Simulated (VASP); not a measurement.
# Ta3GeMo (Pm-3m) in VASP: notebook

Ta3GeMo is run at these levels: PBE; tasks: single point.

Everything below comes from runs of VASP 6.6.1. Logs are shortened: lines on timing, memory, paths and dates and some standing lists are left out, and cuts for length are marked.

## Step 1: The cell of the first run

The structure is cubic, space group Pm-3m (No. 221). Conventional cell: a = 4.685 Å, b = 4.685 Å, c = 4.685 Å, α = 90.00°, β = 90.00°, γ = 90.00°. Ta (site symmetry 4/mmm) has 2 Ge at 2.34 Å within 3.1 Å. Within 3.1 Å of Ge (site symmetry m-3m) lie 6 Ta at 2.34 Å. Mo (site symmetry m-3m) has 12 Ta at 3.31 Å and 8 Ge at 4.06 Å within 4.4 Å.

The cell was generated, and may not be a known phase.

## Step 2: Single point, PBE

The input, INCAR:

```
SYSTEM = Ta3GeMo
PREC = Accurate
ENCUT = 500
EDIFF = 1E-6
ISMEAR = 0
SIGMA = 0.2
LREAL = .False.
LASPH = .True.
NELM = 120
ALGO = Normal
ISIF = 2
LWAVE = .False.
LCHARG = .False.
GGA = PE
NBANDS = 38
GGA_COMPAT = .False.
```

The input, KPOINTS:

```
Automatic mesh
0
Gamma
  4 4 4
  0 0 0
```

The input, POSCAR:

```
Ta3GeMo
1.0
    4.6854146772      0.0000000000      0.0000000000
    0.0000000000      4.6854146772      0.0000000000
    0.0000000000      0.0000000000      4.6854146772
Ta Ge Mo
3 1 1
Direct
    0.5000000000      0.0000000000      0.0000000000
    0.0000000000      0.5000000000      0.0000000000
    0.0000000000      0.0000000000      0.5000000000
    0.0000000000      0.0000000000      0.0000000000
    0.5000000000      0.5000000000      0.5000000000
```

Potentials or basis: VASP PAW PBE potentials, release 64 (Ta_pv, Ge_d, Mo_sv).

The run is started by

```sh
$ cat potpaw_PBE.64/Ta_pv/POTCAR potpaw_PBE.64/Ge_d/POTCAR potpaw_PBE.64/Mo_sv/POTCAR > POTCAR
$ mpirun -np 1 vasp_std > vasp.out
```

OUTCAR:

```text
SYSTEM = Ta3GeMo
   PREC = Accurate
   ENCUT = 500
   EDIFF = 1E-6
   ISMEAR = 0
   LREAL = .False.
   LASPH = .True.
   NELM = 120
   ISIF = 2
   GGA = PE

 ion  position               nearest neighbor table
   1  0.500  0.000  0.000-   4 2.34   4 2.34   2 3.31   5 3.31   3 3.31   5 3.31   2 3.31   5 3.31
                             5 3.31   2 3.31   3 3.31   3 3.31   3 3.31   2 3.31
   2  0.000  0.500  0.000-   4 2.34   4 2.34   1 3.31   5 3.31   3 3.31   5 3.31   1 3.31   3 3.31
                             3 3.31   3 3.31   1 3.31   5 3.31   5 3.31   1 3.31
   3  0.000  0.000  0.500-   4 2.34   4 2.34   1 3.31   5 3.31   1 3.31   2 3.31   2 3.31   2 3.31
                             5 3.31   2 3.31   1 3.31   5 3.31   1 3.31   5 3.31
   4  0.000  0.000  0.000-   1 2.34   2 2.34   3 2.34   3 2.34   2 2.34   1 2.34
   5  0.500  0.500  0.500-   1 3.31   2 3.31   3 3.31   1 3.31   2 3.31   1 3.31   3 3.31   1 3.31
                             2 3.31   3 3.31   2 3.31   3 3.31

  LATTYP: Found a simple cubic cell.
 ALAT       =     4.6854146772

  Lattice vectors:

 A1 = (   4.6854146772,   0.0000000000,   0.0000000000)
 A2 = (   0.0000000000,   4.6854146772,   0.0000000000)
 A3 = (   0.0000000000,   0.0000000000,   4.6854146772)

Analysis of symmetry for initial positions (statically):
=====================================================================
 Subroutine PRICEL returns:
 Original cell was already a primitive cell.

 Routine SETGRP: Setting up the symmetry group for a
 simple cubic supercell.

 Subroutine GETGRP returns: Found 48 space group operations
 (whereof 48 operations were pure point group operations)
 out of a pool of 48 trial point group operations.

The static configuration has the point symmetry O_h .

Analysis of symmetry for dynamics (positions and initial velocities):
=====================================================================
 Subroutine PRICEL returns:
 Original cell was already a primitive cell.

 Routine SETGRP: Setting up the symmetry group for a
 simple cubic supercell.

 Subroutine GETGRP returns: Found 48 space group operations
 (whereof 48 operations were pure point group operations)
 out of a pool of 48 trial point group operations.

The dynamic configuration has the point symmetry O_h .

 Subroutine INISYM returns: Found 48 space group operations
 (whereof 48 operations are pure point group operations),
 and found     1 'primitive' translations

----------------------------------------------------------------------------------------

                                     Primitive cell

  volume of cell :     102.8594

  direct lattice vectors                    reciprocal lattice vectors
     4.685414677  0.000000000  0.000000000     0.213428281  0.000000000  0.000000000
     0.000000000  4.685414677  0.000000000     0.000000000  0.213428281  0.000000000
     0.000000000  0.000000000  4.685414677     0.000000000  0.000000000  0.213428281

  length of vectors
     4.685414677  4.685414677  4.685414677     0.213428281  0.213428281  0.213428281

  position of ions in fractional coordinates (direct lattice)
     0.500000000  0.000000000  0.000000000
     0.000000000  0.500000000  0.000000000
     0.000000000  0.000000000  0.500000000
     0.000000000  0.000000000  0.000000000
     0.500000000  0.500000000  0.500000000

  ion indices of the primitive-cell ions
   primitive index   ion index
                 1           1
                 2           2
                 3           3
                 4           4
                 5           5

----------------------------------------------------------------------------------------

 KPOINTS: Automatic mesh

Automatic generation of k-mesh.
 Grid dimensions read from file:
 generate k-points for:    4    4    4

 Generating k-lattice:

  Cartesian coordinates                     Fractional coordinates (reciprocal lattice)
     0.053357070  0.000000000  0.000000000     0.250000000  0.000000000  0.000000000
     0.000000000  0.053357070  0.000000000     0.000000000  0.250000000  0.000000000
     0.000000000  0.000000000  0.053357070     0.000000000  0.000000000  0.250000000

  Length of vectors
     0.053357070  0.053357070  0.053357070

  Shift w.r.t. Gamma in fractional coordinates (k-lattice)
     0.000000000  0.000000000  0.000000000

 Subroutine IBZKPT returns following result:
 ===========================================

 Found     10 irreducible k-points:

 Following reciprocal coordinates:
            Coordinates               Weight
  0.000000  0.000000  0.000000      1.000000
  0.250000  0.000000  0.000000      6.000000
  0.500000  0.000000  0.000000      3.000000
  0.250000  0.250000  0.000000     12.000000
  0.500000  0.250000  0.000000     12.000000
  0.500000  0.500000  0.000000      3.000000
  0.250000  0.250000  0.250000      8.000000
  0.500000  0.250000  0.250000     12.000000
  0.500000  0.500000  0.250000      6.000000
  0.500000  0.500000  0.500000      1.000000
   k-points           NKPTS =     10   k-points in BZ     NKDIM =     10   number of bands    NBANDS=     38
   number of dos      NEDOS =    301   number of ions     NIONS =      5
   total plane-waves  NPLWV =  46656
   dimension x,y,z NGX =    36 NGY =   36 NGZ =   36
   dimension x,y,z NGXF=    72 NGYF=   72 NGZF=   72
   ions per type =               3   1   1
   NGX,Y,Z   is equivalent  to a cutoff of  12.77, 12.77, 12.77 a.u.
   NGXF,Y,Z  is equivalent  to a cutoff of  25.55, 25.55, 25.55 a.u.
 SYSTEM =  Ta3GeMo
   PREC   = accura    normal or accurate (medium, high low for compatibility)
   ISTART =      0    job   : 0-new  1-cont  2-samecut
   ICHARG =      2    charge: 1-file 2-atom 10-const
   ISPIN  =      1    spin polarized calculation?
   LNONCOLLINEAR =      F non collinear calculations
   LSORBIT =      F    spin-orbit coupling
   LASPH  =      T    aspherical Exc in radial PAW
   ENCUT  =  500.0 eV  36.75 Ry    6.06 a.u.   8.54  8.54  8.54*2*pi/ulx,y,z
   NELM   =    120;   NELMIN=  2; NELMDL= -5     # of ELM steps
   EDIFF  = 0.1E-05   stopping-criterion for ELM
   LREAL  =      F    real-space projection
   EDIFFG = 0.1E-04   stopping-criterion for IOM
   NSW    =      0    number of steps for IOM
   IBRION =     -1    ionic relax: 0-MD 1-quasi-New 2-CG
   NFREE  =      0    steps in history (QN), initial steepest desc. (CG)
   ISIF   =      2    stress and relaxation
   ISYM   =      2    0-nonsym 1-usesym 2-fastsym
   POTIM  = 0.5000    time-step for ionic-motion
   TEBEG  =    0.0;   TEEND  =   0.0 temperature during run
   PSTRESS=    0.0 pullay stress
   NELECT =      61.0000    total number of electrons
   NUPDOWN=      -1.0000    fix difference up-down
   EMIN   =  10.00;   EMAX   =-10.00  energy-range for DOS
   EFERMI =   0.00;   METHOD = LEGACY
   ISMEAR =     0;   SIGMA  =   0.20  broadening in eV -4-tet -1-fermi 0-gaus
   EFERMI_NEDOS =   21; number of points for ismear=-14 and -15
   IALGO  =     38    algorithm
   IMIX   =      4    mixing-type and parameters
     AMIX     =   0.40;   BMIX     =  1.00
     AMIX_MAG =   1.60;   BMIX_MAG =  1.00
  volume/ion in A,a.u.               =      20.57       138.83
  Fermi-wavevector in a.u.,A,eV,Ry     =   1.375424  2.599175 25.739399  1.891792
  Thomas-Fermi vector in A             =   2.500761
   LORBIT       =      0    0 simple, 1 ext, 2 COOP (PROOUT), +10 PAW based schemes
   GGA     = PE    functional components
   LHFCALC =     F    Hartree Fock is set to
   AEXX    =    0.0000 exact exchange contribution
   IVDW    =     0    specifies the selected vdW correction
   LEPSILON=     F    determine dielectric tensor
   LRPA    =     F    only Hartree local field effects (RPA)
 non-spin polarized calculation
 Gauss-broadening in eV      SIGMA  =   0.20
  energy-cutoff  :      500.00
  volume of cell :      102.86
 maximum number of plane-waves:      2624
 NGX is ok and might be reduce to    36

 number of electron      61.0000030 magnetization

 Free energy of the ion-electron system (eV)
  ---------------------------------------------------
  ext. energy  EPLUGINS =         0.00000000
  ---------------------------------------------------
  free energy    TOTEN  =       -44.63395804 eV

  energy without entropy =      -44.50568730  energy(sigma->0) =      -44.56982267

 E-fermi :   5.5844     XC(G=0): -11.6235

 val. band max:        5.5737597109   @ k =   0.2500   0.0000   0.0000
 cond. band min:       5.6111417377   @ k =   0.5000   0.5000   0.5000
 fundamental gap:      0.0373820267
 Fermi energy:         5.5843816161

 k-point     1 :       0.0000    0.0000    0.0000
  band No.  band energies     occupation
      1     -55.4804      2.00000
      2     -29.5010      2.00000
      3     -29.5010      2.00000
      4     -29.5010      2.00000
      5     -29.2987      2.00000
      6     -29.2987      2.00000
[... 30 lines left out ...]
     37       8.8392      0.00000
     38       8.8392      0.00000

 k-point     2 :       0.2500    0.0000    0.0000
  band No.  band energies     occupation
      1     -55.4805      2.00000
      2     -29.4915      2.00000
      3     -29.4915      2.00000
      4     -29.4875      2.00000
      5     -29.2999      2.00000
      6     -29.2922      2.00000
[... 30 lines left out ...]
     37       7.8217      0.00000
     38       8.5384      0.00000

 k-point     3 :       0.5000    0.0000    0.0000
  band No.  band energies     occupation
      1     -55.4804      2.00000
      2     -29.4815      2.00000
      3     -29.4815      2.00000
      4     -29.4742      2.00000
      5     -29.2959      2.00000
      6     -29.2853      2.00000
[... 30 lines left out ...]
     37       7.3462      0.00000
[... 207 lines left out ...]
 k-point     9 :       0.5000    0.5000    0.2500
  band No.  band energies     occupation
      1     -55.4804      2.00000
      2     -29.4992      2.00000
      3     -29.4992      2.00000
      4     -29.4916      2.00000
      5     -29.4863      2.00000
      6     -29.2034      2.00000
[... 30 lines left out ...]
     37       8.1173      0.00000
     38       8.3656      0.00000

 k-point    10 :       0.5000    0.5000    0.5000
  band No.  band energies     occupation
      1     -55.4804      2.00000
      2     -29.5370      2.00000
      3     -29.5101      2.00000
      4     -29.5101      2.00000
      5     -29.5101      2.00000
      6     -29.1732      2.00000
[... 30 lines left out ...]
     37       7.8661      0.00000
     38       8.7884      0.00000

------------------------ aborting loop because EDIFF is reached ----------------------------------------

  FORCE on cell =-STRESS in cart. coord.  units (eV):
  Direction    XX          YY          ZZ          XY          YZ          ZX
  --------------------------------------------------------------------------------------
  -------------------------------------------------------------------------------------
  Total       -0.2848369     -0.2848369     -0.2848369      0.0000000      0.0000000     -0.0000000
  in kB       -4.4367277     -4.4367277     -4.4367277      0.0000000      0.0000000     -0.0000000
  external PRESSURE =      -4.4367277 kB  Pullay stress =       0.0000000 kB

 VOLUME and BASIS-vectors are now :
 -----------------------------------------------------------------------------
  energy-cutoff  :      500.00
  volume of cell :      102.86
      direct lattice vectors                 reciprocal lattice vectors
     4.685414677  0.000000000  0.000000000     0.213428281  0.000000000  0.000000000
     0.000000000  4.685414677  0.000000000     0.000000000  0.213428281  0.000000000
     0.000000000  0.000000000  4.685414677     0.000000000  0.000000000  0.213428281

 POSITION                                       TOTAL-FORCE (eV/Angst)
 -----------------------------------------------------------------------------------
      2.34271      0.00000      0.00000         0.000000      0.000000      0.000000
      0.00000      2.34271      0.00000         0.000000      0.000000      0.000000
      0.00000      0.00000      2.34271         0.000000      0.000000      0.000000
      0.00000      0.00000      0.00000         0.000000      0.000000      0.000000
      2.34271      2.34271      2.34271         0.000000      0.000000      0.000000
 -----------------------------------------------------------------------------------
    total drift:                                0.000000      0.000000     -0.000000

  FREE ENERGIE OF THE ION-ELECTRON SYSTEM (eV)
  ---------------------------------------------------
  free  energy   TOTEN  =       -44.6339580442 eV

  energy  without entropy=      -44.5056872998  energy(sigma->0) =      -44.56982267
```

Run time: 72 s. Hardware: 1 thread of Intel Xeon (Emerald Rapids), shared host; peak memory 0.22 GiB.

Results:

```
Free energy            : -44.6340 eV
Pressure               : -0.4 GPa
Band gap on the k mesh : zero (an odd number of electrons rules out a gap without spin polarisation)
```

Caveat: spin-orbit coupling is left out, which moves the levels of the heavy elements.

## Step 3: Single point, PBE

This run uses another cell than the first one, of 22.31 Å³/atom.

The input, INCAR:

```
PREC = Accurate
ENCUT = 500
EDIFF = 1E-6
ISMEAR = 0
SIGMA = 0.2
LREAL = False
LASPH = True
NELM = 120
ALGO = Normal
ISIF = 2
LWAVE = False
LCHARG = False
GGA = PE
NBANDS = 38
GGA_COMPAT = False
```

The input, KPOINTS:

```
regular mesh
0
Gamma
  4 4 4
```

The input, POSCAR:

```
Ta3GeMo
1.0
    4.8141045393      0.0000000000      0.0000000000
    0.0000000000      4.8141045393      0.0000000000
    0.0000000000      0.0000000000      4.8141045393
Ta Ge Mo
3 1 1
Direct
    0.5000000000      0.5000000000      0.0000000000
    0.0000000000      0.5000000000      0.5000000000
    0.5000000000      0.0000000000      0.5000000000
    0.0000000000      0.0000000000      0.0000000000
    0.5000000000      0.5000000000      0.5000000000
```

Potentials or basis: VASP PAW PBE potentials, release 64 (Ta_pv, Ge_d, Mo_sv).

The run is started by

```sh
$ cat potpaw_PBE.64/Ta_pv/POTCAR potpaw_PBE.64/Ge_d/POTCAR potpaw_PBE.64/Mo_sv/POTCAR > POTCAR
$ mpirun -np 1 vasp_std > vasp.out
```

Wall time 39 s (1 thread of Intel Xeon 8481C, shared host); peak memory 0.22 GiB.

It converged, with:

* Free energy: -43.9887 eV
* Pressure: 0.5 GPa
* Band gap on the k mesh: zero (an odd number of electrons rules out a gap without spin polarisation)

Levels at points of the mesh, in eV from the Fermi level:
```tsv
k point	band 28	band 29	band 30	band 31	band 32	band 33
(0.00, 0.00, 0.00)	-0.64	-0.64	-0.64	0.15	1.08	1.08
(0.50, 0.00, 0.00)	-0.53	-0.46	-0.46	-0.40	-0.40	0.60
(0.50, 0.50, 0.00)	-1.12	-0.78	-0.78	-0.18	1.11	1.11
(0.50, 0.50, 0.50)	-0.19	0.25	0.25	0.26	0.39	0.39
```

Caveat: spin-orbit coupling is left out, which moves the levels of the heavy elements.

The gap in the log of VASP goes by the Fermi energy; the results here count the filled bands.